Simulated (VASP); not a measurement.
Fe: electric field gradients with PBE

Fe:

```xyz
2
Lattice="0.0000 2.4118 2.4362 2.4118 0.0000 2.4362 2.4118 2.4118 0.0000" Properties=species:S:1:pos:R:3 pbc="T T T"
Fe    0.0000    0.0000    0.0000
Fe    1.2059    1.2059    1.2181
```

This isn't the form of Fe at room conditions, which is bcc.

This cell differs from its parent crystal: x and y stretched by -1 %, z held.

```json
{"Program": "VASP 6.6.1", "Task": "electric field gradients", "Functional": "PBE", "Potentials or basis": "VASP PAW PBE potentials, release 64 (Fe_sv)", "Cutoff": "510 eV", "k mesh": "13 × 13 × 13", "Occupations": "fermi-dirac, width 0.03 eV", "Spin": "collinear spin, ferromagnetic start", "Starting moments": "[3.0, 3.0] μB", "Dipole correction": "no", "Further INCAR settings": "ALGO = Normal; EDIFF = 1e-08; NBANDS = 27"}
```

```yaml
Pressure: 1.0 GPa
Band_gap_on_the_k_mesh: zero (filled and empty bands overlap)
Net_moment: 0.00 μB per cell
Largest_electric_field_gradient_by_atom: Fe -0.22 V/Å²
Valence_electrons_inside_the_program's_atomic_spheres: Fe 13.91
```

Levels at points of the mesh, in eV from the Fermi level:
Spin up:
| k point | band 14 | band 15 | band 16 | band 17 | band 18 | band 19 |
| --- | --- | --- | --- | --- | --- | --- |
| (0.00, 0.00, 0.00) | -2.48 | -0.42 | -0.37 | -0.37 | 1.29 | 1.31 |
Spin down:
```tsv
k point	band 12	band 13	band 14	band 15	band 16	band 17	band 18	band 19	band 20	band 21
(0.00, 0.00, 0.00)	-2.50	-2.50	-2.48	-0.42	-0.37	-0.37	1.29	1.31	14.45	14.45
```

Run time: 2.8 min on 1 thread of Intel(R) Xeon(R) 6975P-C (Granite Rapids), on a shared host, peak memory 0.31 GiB.

Caveat: the cell differs from its parent crystal (x and y stretched by -1 %, z held); the moments typed at the start vanished in this run; without QUAD_EFG the Cq values of the log hold for a quadrupole moment of 1 mb, not for the nuclei.
